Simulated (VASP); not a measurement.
Wanted: the native input for a VASP 6.6.1 run.

| Item | Value |
| --- | --- |
| Task | band structure |
| Functional | PBE |
| Potentials or basis | VASP PAW PBE potentials, release 64 (Pd) |
| Cutoff | 500 eV |
| k mesh | 25 × 25 × 13 |
| Occupations | methfessel-paxton of order 2, width 0.05 eV |
| Spin | no spin polarisation |
| Tolerance level | standard |
| Purpose | bands |
| Route | KPOINTS_OPT |
| Further INCAR settings | ALGO = Normal; EDIFF = 1e-07; NBANDS = 22 |

The structure of Pd lies in POSCAR:

```
Pd
1.0
    2.7836650458      0.0000000000      0.0000000000
   -1.3918325229      2.4107246453      0.0000000000
    0.0000000000      0.0000000000      4.6288930000
Pd
2
Direct
    0.3333333333      0.6666666667      0.2500000000
    0.6666666667      0.3333333333      0.7500000000
```

This isn't the form of Pd at room conditions, which is fcc.

One way to write it, as run:

INCAR

```
SYSTEM = Pd
ALGO     = Normal         ! electronic algorithm
EDIFF    = 1E-7           ! SCF threshold, eV
ENCUT    = 500            ! plane-wave cutoff, eV
GGA      = PE             ! functional
GGA_COMPAT= .False.      
ISMEAR   = 2              ! smearing method
LASPH    = .True.         ! aspherical terms in the spheres
LCHARG   = .False.        ! write CHGCAR
LMAXMIX  = 4              ! l up to which the mixer works
LREAL    = .False.        ! projectors in reciprocal space
LWAVE    = .False.        ! write WAVECAR
NBANDS   = 22             ! bands
NELM     = 120            ! most SCF steps
PREC     = Accurate       ! precision mode
SIGMA    = 0.05           ! smearing width, eV
```

KPOINTS

```
Automatic mesh
0
Gamma
  25 25 13
  0 0 0
```

KPOINTS_OPT

```
path GMKGALHA,LM,KH
12
line-mode
reciprocal
 0.0000000000  0.0000000000  0.0000000000  G
 0.5000000000  0.0000000000  0.0000000000  M

 0.5000000000  0.0000000000  0.0000000000  M
 0.3333333333  0.3333333333  0.0000000000  K

 0.3333333333  0.3333333333  0.0000000000  K
 0.0000000000  0.0000000000  0.0000000000  G

 0.0000000000  0.0000000000  0.0000000000  G
 0.0000000000  0.0000000000  0.5000000000  A

 0.0000000000  0.0000000000  0.5000000000  A
 0.5000000000  0.0000000000  0.5000000000  L

 0.5000000000  0.0000000000  0.5000000000  L
 0.3333333333  0.3333333333  0.5000000000  H

 0.3333333333  0.3333333333  0.5000000000  H
 0.0000000000  0.0000000000  0.5000000000  A

 0.5000000000  0.0000000000  0.5000000000  L
 0.5000000000  0.0000000000  0.0000000000  M

 0.3333333333  0.3333333333  0.0000000000  K
 0.3333333333  0.3333333333  0.5000000000  H
```

Potentials or basis: VASP PAW PBE potentials, release 64 (Pd).

Run with:

```console
$ cat potpaw_PBE.64/Pd/POTCAR > POTCAR
$ mpirun -np 1 vasp_std > vasp.out
```

Results of the run:

```
Pressure                : -1.8 GPa
Band gap along the path : zero within the smearing
```

Wall time 2.3 min on 1 thread of Intel(R) Xeon(R) 6975P-C (Granite Rapids) (shared host), peak memory 0.45 GiB.
